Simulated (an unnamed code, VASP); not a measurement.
CaCrC4N4 in VASP and in the unnamed code

```
CELL_PARAMETERS angstrom
6.42632 0.00000 0.00000
0.00000 6.42632 0.00000
0.00000 0.00000 6.42632
ATOMIC_POSITIONS crystal
Ca 0.50000 0.50000 0.50000
Cr 0.00000 0.00000 0.00000
C 0.18402 0.18402 0.18402
C 0.18402 0.81598 0.81598
C 0.81598 0.18402 0.81598
C 0.81598 0.81598 0.18402
N 0.28930 0.28930 0.28930
N 0.28930 0.71070 0.71070
N 0.71070 0.28930 0.71070
N 0.71070 0.71070 0.28930
```

Alike in both runs: functional PBE; k mesh 4 × 4 × 4; occupations gaussian, width 0.1 eV; collinear spin.

The unnamed code relaxed the structure, and its values are those at the end. VASP's run is a single point on that final structure, the one shown.

|  | VASP | unnamed code |
| --- | --- | --- |
| version | VASP 6.6.1 | unnamed code |
| potentials or method | VASP PAW PBE potentials, release 64 (Ca_sv, Cr_pv, C, N) | scalar-relativistic, plane waves, PAW |
| plane-wave cutoff (eV) | 520 | 420 |
| valence electrons in the cell | 58 | 60 |

```tsv
	VASP	unnamed code	unnamed code less VASP
gap on the k mesh at the Fermi level (eV)	none	none	-
pressure (GPa)	0.5	0.1	-0.36
rms of the force components (eV/Å)	0.189	0.004	-0.1844
net moment per atom (μB)	0.40	0.40	0.000
size of the moment on the site where the two differ most (μB)	3.17	2.65	-0.516
```

Site moments also hang on the region over which each program counts them. A gap of «none» marks a metal or a gap that the smearing closes. VASP's potentials hold 58 valence electrons a cell and the unnamed code's 60, so a difference there can come from the potentials and not from the codes.

Noted on VASP's run: the standard files for N, O and F lose accuracy on very short bonds.

How long it took:

|  | VASP | unnamed code |
| --- | --- | --- |
| wall time | not given | 75 s |
| run on | 1 core | 1 thread |
| processor | Intel Xeon Platinum 8488C (Sapphire Rapids) | Intel Xeon 6975P-C (Granite Rapids) |
| launch command | `mpirun -np 1 vasp_std > vasp.out` | `dft run input.yaml --threads 1 --pin off --max-ram 2560MiB --backend cpu --events-out ev --progress --plain --runs-dir out` |

Each time is that of a single run on a shared host, so it is rough. The unnamed code's time covers its whole relaxation, of 7 steps. The unnamed code was a development build.
